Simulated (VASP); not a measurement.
# Ti2TeP2 (I4/mmm) in VASP: further runs

Ti2TeP2 is run at these levels: PBE; tasks: single point.

Everything below comes from runs of VASP 6.6.1. Logs are shortened: lines on timing, memory, paths and dates and some standing lists are left out, and cuts for length are marked.

## 1. The cell of the first run

The structure is tetragonal, space group I4/mmm (No. 139). The conventional cell has a = 3.589 Å, b = 3.589 Å, c = 13.348 Å, α = 90.00°, β = 90.00°, γ = 90.00°. Within 3.3 Å of Ti (site symmetry 4mm) lie 4 P at 2.52 Å and 4 Te at 2.98 Å and 1 Ti at 3.14 Å. Within 3.9 Å of Te (site symmetry 4/mmm) lie 8 Ti at 2.98 Å and 4 Te at 3.59 Å and 8 P at 3.79 Å. P (site symmetry -4m2) has 4 Ti at 2.52 Å and 4 P at 2.54 Å within 3.3 Å.

The cell was generated, and may not be a known phase.

## 2. Single point, PBE

Contents of INCAR:

```
SYSTEM = Ti2TeP2
ALGO = Normal ; EDIFF = 1E-6
ENCUT = 500 ; GGA = PE
GGA_COMPAT = .FALSE. ; ISIF = 2
ISMEAR = 0 ; LASPH = .TRUE.
LCHARG = .FALSE. ; LREAL = .FALSE.
LWAVE = .FALSE. ; NBANDS = 28
NELM = 120 ; PREC = Accurate
SIGMA = 0.1
```

Contents of KPOINTS:

```
k-points
0
G
  6 6 6
  0 0 0
```

Contents of POSCAR:

```
Ti2TeP2
1.0
   -1.7944331224      1.7944331224      6.6740200588
    1.7944331224     -1.7944331224      6.6740200588
    1.7944331224      1.7944331224     -6.6740200588
Ti Te P
2 1 2
Direct
    0.6174919847      0.6174919847      0.0000000000
    0.3825080153      0.3825080153      0.0000000000
    0.0000000000      0.0000000000      0.0000000000
    0.7500000000      0.2500000000      0.5000000000
    0.2500000000      0.7500000000      0.5000000000
```

Potentials or basis: VASP PAW PBE potentials, release 64 (Ti_sv, Te, P).

The run is started by

```
$ cat potpaw_PBE.64/Ti_sv/POTCAR potpaw_PBE.64/Te/POTCAR potpaw_PBE.64/P/POTCAR > POTCAR
$ mpirun -np 1 vasp_std > vasp.out
```

OUTCAR:

```text
SYSTEM = Ti2TeP2
   EDIFF = 1E-6
   ENCUT = 500
   GGA = PE
   ISIF = 2
   ISMEAR = 0
   LASPH = .TRUE.
   LREAL = .FALSE.
   NELM = 120
   PREC = Accurate

 ion  position               nearest neighbor table
   1  0.617  0.617  0.000-   4 2.52   5 2.52   5 2.52   4 2.52   3 2.98   3 2.98   3 2.98   3 2.98

   2  0.383  0.383  0.000-   4 2.52   5 2.52   5 2.52   4 2.52   3 2.98   3 2.98   3 2.98   3 2.98

   3  0.000  0.000  0.000-   1 2.98   1 2.98   1 2.98   2 2.98   2 2.98   2 2.98   1 2.98   2 2.98

   4  0.750  0.250  0.500-   1 2.52   2 2.52   2 2.52   1 2.52   5 2.54   5 2.54   5 2.54   5 2.54

   5  0.250  0.750  0.500-   1 2.52   2 2.52   2 2.52   1 2.52   4 2.54   4 2.54   4 2.54   4 2.54

  LATTYP: Found a body centered tetragonal cell.
 ALAT       =     3.5888662448
 C/A-ratio  =     3.7192916111

  Lattice vectors:

 A1 = (  -1.7944331224,   1.7944331224,   6.6740200588)
 A2 = (   1.7944331224,  -1.7944331224,   6.6740200588)
 A3 = (   1.7944331224,   1.7944331224,  -6.6740200588)

Analysis of symmetry for initial positions (statically):
=====================================================================
 Subroutine PRICEL returns:
 Original cell was already a primitive cell.

 Routine SETGRP: Setting up the symmetry group for a
 body centered tetragonal supercell.

 Subroutine GETGRP returns: Found 16 space group operations
 (whereof 16 operations were pure point group operations)
 out of a pool of 16 trial point group operations.

The static configuration has the point symmetry D_4h.

Analysis of symmetry for dynamics (positions and initial velocities):
=====================================================================
 Subroutine PRICEL returns:
 Original cell was already a primitive cell.

 Routine SETGRP: Setting up the symmetry group for a
 body centered tetragonal supercell.

 Subroutine GETGRP returns: Found 16 space group operations
 (whereof 16 operations were pure point group operations)
 out of a pool of 16 trial point group operations.

The dynamic configuration has the point symmetry D_4h.

 Subroutine INISYM returns: Found 16 space group operations
 (whereof 16 operations are pure point group operations),
 and found     1 'primitive' translations

----------------------------------------------------------------------------------------

                                     Primitive cell

  volume of cell :      85.9611

  direct lattice vectors                    reciprocal lattice vectors
    -1.794433122  1.794433122  6.674020059     0.000000000  0.278639529  0.074917365
     1.794433122 -1.794433122  6.674020059     0.278639529  0.000000000  0.074917365
     1.794433122  1.794433122 -6.674020059     0.278639529  0.278639529  0.000000000

  length of vectors
     7.140204773  7.140204773  7.140204773     0.288535264  0.288535264  0.394055801

  position of ions in fractional coordinates (direct lattice)
     0.617491985  0.617491985  0.000000000
     0.382508015  0.382508015  0.000000000
     0.000000000  0.000000000  0.000000000
     0.750000000  0.250000000  0.500000000
     0.250000000  0.750000000  0.500000000

  ion indices of the primitive-cell ions
   primitive index   ion index
                 1           1
                 2           2
                 3           3
                 4           4
                 5           5

----------------------------------------------------------------------------------------

 KPOINTS: k-points

Automatic generation of k-mesh.
 Grid dimensions read from file:
 generate k-points for:    6    6    6

 Generating k-lattice:

  Cartesian coordinates                     Fractional coordinates (reciprocal lattice)
     0.000000000  0.046439921  0.012486228     0.166666667  0.000000000 -0.000000000
     0.046439921  0.000000000  0.012486228     0.000000000  0.166666667 -0.000000000
     0.046439921  0.046439921  0.000000000     0.000000000  0.000000000  0.166666667

  Length of vectors
     0.048089211  0.048089211  0.065675967

  Shift w.r.t. Gamma in fractional coordinates (k-lattice)
     0.000000000  0.000000000  0.000000000

 Subroutine IBZKPT returns following result:
 ===========================================

 Found     30 irreducible k-points:

 Following reciprocal coordinates:
            Coordinates               Weight
  0.000000  0.000000  0.000000      1.000000
  0.166667  0.000000  0.000000      8.000000
  0.333333  0.000000 -0.000000      8.000000
  0.500000  0.000000 -0.000000      4.000000
  0.166667  0.166667  0.000000      8.000000
  0.333333  0.166667 -0.000000     16.000000
[... 16 lines left out ...]
 -0.333333 -0.333333  0.166667      8.000000
 -0.166667 -0.333333  0.166667      8.000000
 [... further k-points ...]
   k-points           NKPTS =     30   k-points in BZ     NKDIM =     30   number of bands    NBANDS=     28
   number of dos      NEDOS =    301   number of ions     NIONS =      5
   total plane-waves  NPLWV = 157464
   dimension x,y,z NGX =    54 NGY =   54 NGZ =   54
   dimension x,y,z NGXF=   108 NGYF=  108 NGZF=  108
   ions per type =               2   1   2
   NGX,Y,Z   is equivalent  to a cutoff of  12.57, 12.57, 12.57 a.u.
   NGXF,Y,Z  is equivalent  to a cutoff of  25.15, 25.15, 25.15 a.u.
 SYSTEM =  Ti2TeP2
   PREC   = accura    normal or accurate (medium, high low for compatibility)
   ISTART =      0    job   : 0-new  1-cont  2-samecut
   ICHARG =      2    charge: 1-file 2-atom 10-const
   ISPIN  =      1    spin polarized calculation?
   LNONCOLLINEAR =      F non collinear calculations
   LSORBIT =      F    spin-orbit coupling
   LASPH  =      T    aspherical Exc in radial PAW
   ENCUT  =  500.0 eV  36.75 Ry    6.06 a.u.  13.02 13.02 13.02*2*pi/ulx,y,z
   NELM   =    120;   NELMIN=  2; NELMDL= -5     # of ELM steps
   EDIFF  = 0.1E-05   stopping-criterion for ELM
   LREAL  =      F    real-space projection
   EDIFFG = 0.1E-04   stopping-criterion for IOM
   NSW    =      0    number of steps for IOM
   IBRION =     -1    ionic relax: 0-MD 1-quasi-New 2-CG
   NFREE  =      0    steps in history (QN), initial steepest desc. (CG)
   ISIF   =      2    stress and relaxation
   ISYM   =      2    0-nonsym 1-usesym 2-fastsym
   POTIM  = 0.5000    time-step for ionic-motion
   TEBEG  =    0.0;   TEEND  =   0.0 temperature during run
   PSTRESS=    0.0 pullay stress
   NELECT =      40.0000    total number of electrons
   NUPDOWN=      -1.0000    fix difference up-down
   EMIN   =  10.00;   EMAX   =-10.00  energy-range for DOS
   EFERMI =   0.00;   METHOD = LEGACY
   ISMEAR =     0;   SIGMA  =   0.10  broadening in eV -4-tet -1-fermi 0-gaus
   EFERMI_NEDOS =   21; number of points for ismear=-14 and -15
   IALGO  =     38    algorithm
   IMIX   =      4    mixing-type and parameters
     AMIX     =   0.40;   BMIX     =  1.00
     AMIX_MAG =   1.60;   BMIX_MAG =  1.00
  volume/ion in A,a.u.               =      17.19       116.02
  Fermi-wavevector in a.u.,A,eV,Ry     =   1.268608  2.397322 21.896760  1.609366
  Thomas-Fermi vector in A             =   2.401694
   LORBIT       =      0    0 simple, 1 ext, 2 COOP (PROOUT), +10 PAW based schemes
   GGA     = PE    functional components
   LHFCALC =     F    Hartree Fock is set to
   AEXX    =    0.0000 exact exchange contribution
   IVDW    =     0    specifies the selected vdW correction
   LEPSILON=     F    determine dielectric tensor
   LRPA    =     F    only Hartree local field effects (RPA)
 non-spin polarized calculation
 Gauss-broadening in eV      SIGMA  =   0.10
  energy-cutoff  :      500.00
  volume of cell :       85.96
 maximum number of plane-waves:      2220
 NGX is ok and might be reduce to    54

 number of electron      40.0000004 magnetization

 Free energy of the ion-electron system (eV)
  ---------------------------------------------------
  ext. energy  EPLUGINS =         0.00000000
  ---------------------------------------------------
  free energy    TOTEN  =       -32.91950336 eV

  energy without entropy =      -32.89036247  energy(sigma->0) =      -32.90493291

 E-fermi :  10.1222     XC(G=0): -11.2821

 val. band max:       10.1023780551   @ k =  -0.3333   0.5000   0.1667
 cond. band min:      10.1409026386   @ k =   0.3333   0.1667   0.1667
 fundamental gap:      0.0385245835
 Fermi energy:        10.1222483983

 k-point     1 :       0.0000    0.0000    0.0000
  band No.  band energies     occupation
      1     -47.2271      2.00000
      2     -47.2183      2.00000
      3     -23.5832      2.00000
      4     -23.5832      2.00000
      5     -23.5755      2.00000
      6     -23.5755      2.00000
[... 20 lines left out ...]
     27      12.1963      0.00000
     28      12.8856      0.00000

 k-point     2 :       0.1667    0.0000    0.0000
  band No.  band energies     occupation
      1     -47.2262      2.00000
      2     -47.2176      2.00000
      3     -23.5972      2.00000
      4     -23.5882      2.00000
      5     -23.5822      2.00000
      6     -23.5742      2.00000
[... 20 lines left out ...]
     27      12.3428      0.00000
     28      13.4107      0.00000

 k-point     3 :       0.3333    0.0000   -0.0000
  band No.  band energies     occupation
      1     -47.2245      2.00000
      2     -47.2162      2.00000
      3     -23.6252      2.00000
      4     -23.6136      2.00000
      5     -23.5802      2.00000
      6     -23.5718      2.00000
[... 20 lines left out ...]
     27      12.3190      0.00000
     28      12.4596      0.00000

 k-point     4 :       0.5000    0.0000   -0.0000
  band No.  band energies     occupation
      1     -47.2237      2.00000
      2     -47.2155      2.00000
      3     -23.6390      2.00000
      4     -23.6264      2.00000
      5     -23.5792      2.00000
      6     -23.5707      2.00000
[... 578 lines left out ...]
     27      12.2722      0.00000
     28      12.7638      0.00000

 k-point    23 :      -0.3333   -0.3333    0.1667
  band No.  band energies     occupation
      1     -47.2251      2.00000
      2     -47.2171      2.00000
      3     -23.5971      2.00000
      4     -23.5970      2.00000
      5     -23.5869      2.00000
      6     -23.5849      2.00000
[... 20 lines left out ...]
     27      12.7652      0.00000
     28      13.0576      0.00000

 k-point    24 :      -0.1667   -0.3333    0.1667
  band No.  band energies     occupation
      1     -47.2260      2.00000
      2     -47.2178      2.00000
      3     -23.5981      2.00000
      4     -23.5874      2.00000
      5     -23.5831      2.00000
      6     -23.5734      2.00000
[... 20 lines left out ...]
     27      12.6435      0.00000
     28      13.6900      0.00000

 [... further k-points ...]
[... 5 lines left out ...]
  --------------------------------------------------------------------------------------
  -------------------------------------------------------------------------------------
  Total       -0.2219493     -0.2219493     -0.0596157      0.0000000      0.0000000      0.0000000
  in kB       -4.1367797     -4.1367797     -1.1111408      0.0000000      0.0000000      0.0000000
  external PRESSURE =      -3.1282334 kB  Pullay stress =       0.0000000 kB

 VOLUME and BASIS-vectors are now :
 -----------------------------------------------------------------------------
  energy-cutoff  :      500.00
  volume of cell :       85.96
      direct lattice vectors                 reciprocal lattice vectors
    -1.794433122  1.794433122  6.674020059     0.000000000  0.278639529  0.074917365
     1.794433122 -1.794433122  6.674020059     0.278639529  0.000000000  0.074917365
     1.794433122  1.794433122 -6.674020059     0.278639529  0.278639529  0.000000000

 POSITION                                       TOTAL-FORCE (eV/Angst)
 -----------------------------------------------------------------------------------
      0.00000      0.00000      8.24231         0.000000      0.000000      0.058935
      0.00000      0.00000      5.10573        -0.000000     -0.000000     -0.058935
      0.00000      0.00000      0.00000         0.000000      0.000000     -0.000000
      0.00000      1.79443      3.33701         0.000000      0.000000     -0.000000
      1.79443      0.00000      3.33701         0.000000      0.000000     -0.000000
 -----------------------------------------------------------------------------------
    total drift:                               -0.000000      0.000000      0.000000

  FREE ENERGIE OF THE ION-ELECTRON SYSTEM (eV)
  ---------------------------------------------------
  free  energy   TOTEN  =       -32.9195033553 eV

  energy  without entropy=      -32.8903624689  energy(sigma->0) =      -32.90493291
```

Run time: 4.5 min. Hardware: 1 thread of Intel Xeon (Emerald Rapids), shared host; peak memory 0.43 GiB.

What came out:

```yaml
Free_energy: -32.9195 eV
Pressure: -0.3 GPa
Largest_force: 0.059 eV/Å
Band_gap_on_the_k_mesh: zero (bands 20 and 21 overlap by 0.67 eV)
```

Forces on the atoms (eV/Å):
```
Ti   0.000  0.000  0.059
Ti   0.000  0.000 -0.059
Te   0.000  0.000  0.000
P    0.000  0.000  0.000
P    0.000  0.000  0.000
```

Stress tensor (GPa, compression positive):
```
-0.41  0.00  0.00
 0.00 -0.41  0.00
 0.00  0.00 -0.11
```

Levels at points of the mesh, in eV from the Fermi level:
| k point | band 16 | band 17 | band 18 | band 19 | band 20 | band 21 | band 22 | band 23 | band 24 | band 25 |
| --- | --- | --- | --- | --- | --- | --- | --- | --- | --- | --- |
| (0.00, 0.00, 0.00) | -2.28 | -2.28 | -2.17 | -1.32 | 0.24 | 0.55 | 0.62 | 0.74 | 0.74 | 0.88 |
| (0.50, 0.00, 0.00) | -3.07 | -2.75 | -1.96 | -1.82 | -1.66 | -0.04 | 1.01 | 1.16 | 1.50 | 1.65 |
| (0.50, 0.50, 0.00) | -3.74 | -3.50 | -3.49 | -0.98 | 0.50 | 0.86 | 0.89 | 1.09 | 1.15 | 1.87 |
| (0.50, 0.50, 0.50) | -2.71 | -2.10 | -2.10 | -1.41 | -0.09 | 0.09 | 0.09 | 0.65 | 0.77 | 1.65 |

Caveat: spin-orbit coupling is left out, which moves the levels of the heavy elements.

## 3. Single point, PBE

This run uses another cell than the first one, of 17.76 Å³/atom.

Contents of INCAR:

```
  PREC = Accurate
  ENCUT = 500
  EDIFF = 1E-6
  ISMEAR = 0
  SIGMA = 0.1
  LREAL = False
  LASPH = True
  NELM = 120
  ALGO = Normal
  ISIF = 2
  LWAVE = False
  LCHARG = True
  GGA = PE
  LELF = True
  LVHAR = True
  NBANDS = 28
  GGA_COMPAT = False
```

Contents of KPOINTS:

```
regular mesh
0
Gamma
  6 6 6
```

Contents of POSCAR:

```
Ti2TeP2
1.0
   -2.3227625389      2.3227625389      4.1155316927
    2.3227625389     -2.3227625389      4.1155316927
    2.3227625389      2.3227625389     -4.1155316927
Ti Te P
2 1 2
Direct
    0.2500000000      0.7500000000      0.5000000000
    0.7500000000      0.2500000000      0.5000000000
    0.0000000000      0.0000000000      0.0000000000
    0.6346890744      0.6346890744      0.0000000000
    0.3653109256      0.3653109256      0.0000000000
```

Potentials or basis: VASP PAW PBE potentials, release 64 (Ti_sv, Te, P).

The run is started by

```
$ cat potpaw_PBE.64/Ti_sv/POTCAR potpaw_PBE.64/Te/POTCAR potpaw_PBE.64/P/POTCAR > POTCAR
$ mpirun -np 1 vasp_std > vasp.out
```

OUTCAR:

```text
PREC = Accurate
   ENCUT = 500
   EDIFF = 1E-6
   ISMEAR = 0
   LREAL = False
   LASPH = True
   NELM = 120
   ISIF = 2
   GGA = PE

 ion  position               nearest neighbor table
   1  0.250  0.750  0.500-   5 2.51   4 2.51   5 2.51   4 2.51   3 3.10   3 3.10   3 3.10   3 3.10

   2  0.750  0.250  0.500-   5 2.51   4 2.51   5 2.51   4 2.51   3 3.10   3 3.10   3 3.10   3 3.10

   3  0.000  0.000  0.000-   4 3.01   5 3.01   1 3.10   2 3.10   2 3.10   1 3.10   1 3.10   2 3.10
                             2 3.10   1 3.10
   4  0.635  0.635  0.000-   5 2.22   2 2.51   1 2.51   1 2.51   2 2.51   3 3.01
[... 951 lines left out ...]
  -------------------------------------------------------------------------------------
  Total        0.1430370      0.1430370      0.2004739      0.0000000     -0.0000000      0.0000000
  in kB        2.5802593      2.5802593      3.6163692      0.0000000     -0.0000000      0.0000000
  external PRESSURE =       2.9256292 kB  Pullay stress =       0.0000000 kB

 VOLUME and BASIS-vectors are now :
 -----------------------------------------------------------------------------
  energy-cutoff  :      500.00
  volume of cell :       88.82
      direct lattice vectors                 reciprocal lattice vectors
    -2.322762539  2.322762539  4.115531693     0.000000000  0.215260920  0.121490985
     2.322762539 -2.322762539  4.115531693     0.215260920  0.000000000  0.121490985
     2.322762539  2.322762539 -4.115531693     0.215260920  0.215260920  0.000000000

 POSITION                                       TOTAL-FORCE (eV/Angst)
 -----------------------------------------------------------------------------------
      2.32276      0.00000      2.05777        -0.000000     -0.000000     -0.000000
      0.00000      2.32276      2.05777        -0.000000     -0.000000     -0.000000
      0.00000      0.00000      0.00000        -0.000000     -0.000000      0.000000
      0.00000      0.00000      5.22417        -0.000000     -0.000000     -0.153164
      0.00000      0.00000      3.00690         0.000000      0.000000      0.153164
 -----------------------------------------------------------------------------------
    total drift:                                0.000000     -0.000000     -0.000000

  FREE ENERGIE OF THE ION-ELECTRON SYSTEM (eV)
  ---------------------------------------------------
  free  energy   TOTEN  =       -33.1890711433 eV

  energy  without entropy=      -33.1636369306  energy(sigma->0) =      -33.17635404
```

Run time: 1.7 min. Hardware: 1 thread of Intel Xeon (Emerald Rapids), shared host; peak memory 0.28 GiB.

What came out:

```yaml
Free_energy: -33.1891 eV
Pressure: 0.3 GPa
Largest_force: 0.153 eV/Å
Band_gap_on_the_k_mesh: zero (bands 20 and 21 overlap by 1.47 eV)
```

Forces in eV/Å, atoms in the order of the input:
```
Ti   0.000  0.000  0.000
Ti   0.000  0.000  0.000
Te   0.000  0.000  0.000
P    0.000  0.000 -0.153
P    0.000  0.000  0.153
```

Caveat: spin-orbit coupling is left out, which moves the levels of the heavy elements.

The gap in the log of VASP goes by the Fermi energy; the results here count the filled bands.